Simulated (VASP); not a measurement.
Wanted: the native input for a VASP 6.6.1 run.

```
Task                               : single point
Functional                         : HSE06
Potentials or basis                : VASP PAW PBE potentials, release 64 (Be, Sb, Si)
Cutoff                             : 520 eV
k mesh                             : 4 × 4 × 4
Occupations                        : fermi-dirac, width 0.02 eV
Spin                               : no spin polarisation
Dipole correction                  : no
Grid for exact exchange (PRECFOCK) : Normal
Further INCAR settings             : ALGO = Normal; EDIFF = 1e-06; NBANDS = 16
Share of exact exchange            : 0.25
Screening parameter                : 0.2079 1/Å
```

BeSiSb2:

```
CELL_PARAMETERS angstrom
4.33619 0.00000 0.00000
0.00000 4.33619 0.00000
0.00000 0.00000 5.53609
ATOMIC_POSITIONS crystal
Be 0.00000 0.00000 0.00000
Sb 0.00000 0.50000 0.22346
Sb 0.50000 0.00000 0.77654
Si 0.50000 0.50000 0.50000
```

This cell differs from its parent crystal: epitaxial xy strain +5.2%.

The input as run:

POSCAR

```
BeSiSb2
1.0
    4.3361868088      0.0000000000      0.0000000000
    0.0000000000      4.3361868088      0.0000000000
    0.0000000000      0.0000000000      5.5360859465
Be Sb Si
1 2 1
Direct
    0.0000000000      0.0000000000      0.0000000000
    0.0000000000      0.5000000000      0.2234587141
    0.5000000000      0.0000000000      0.7765412859
    0.5000000000      0.5000000000      0.5000000000
```

INCAR.step1

```
  PREC = Accurate
  ENCUT = 520
  EDIFF = 1E-5
  ISMEAR = -1
  SIGMA = 0.02
  LREAL = False
  LASPH = True
  NELM = 100
  ALGO = Normal
  ISIF = 2
  LWAVE = True
  LCHARG = False
  NBANDS = 16
  GGA = PE
```

INCAR.step2

```
  PREC = Accurate
  ENCUT = 520
  EDIFF = 1E-6
  ISMEAR = -1
  SIGMA = 0.02
  LREAL = False
  LASPH = True
  NELM = 100
  ALGO = Normal
  ISIF = 2
  LWAVE = False
  LCHARG = False
  GGA = PE
  LHFCALC = True
  HFSCREEN = 0.2079
  PRECFOCK = Normal
  NBANDS = 16
  ISTART = 1
```

KPOINTS

```
regular mesh
0
Gamma
  4 4 4
```

Potentials or basis: VASP PAW PBE potentials, release 64 (Be, Sb, Si).

Run with:

```bash
$ cat potpaw_PBE.64/Be/POTCAR potpaw_PBE.64/Sb/POTCAR potpaw_PBE.64/Si/POTCAR > POTCAR
$ cp INCAR.step1 INCAR
$ mpirun -np 1 vasp_std > vasp.out
$ cp INCAR.step2 INCAR
$ mpirun -np 1 vasp_std > vasp.out
```

It gave:

```json
{
  "Pressure": "-4.4 GPa",
  "Largest force": "0.048 eV/Å",
  "Band gap on the k mesh": "0.38 eV (least direct gap 0.55 eV)"
}
```

Caveat: the cell differs from its parent crystal (epitaxial xy strain +5.2%); the cell stands under tension; the PAW data sets were made with another functional, which shifts forces and pressure a little; spin-orbit coupling is left out, which moves the levels of the heavy elements.

Wall time 19 min on 1 thread of Intel(R) Xeon(R) 6975P-C (Granite Rapids), with other jobs on the host, peak memory 0.34 GiB.
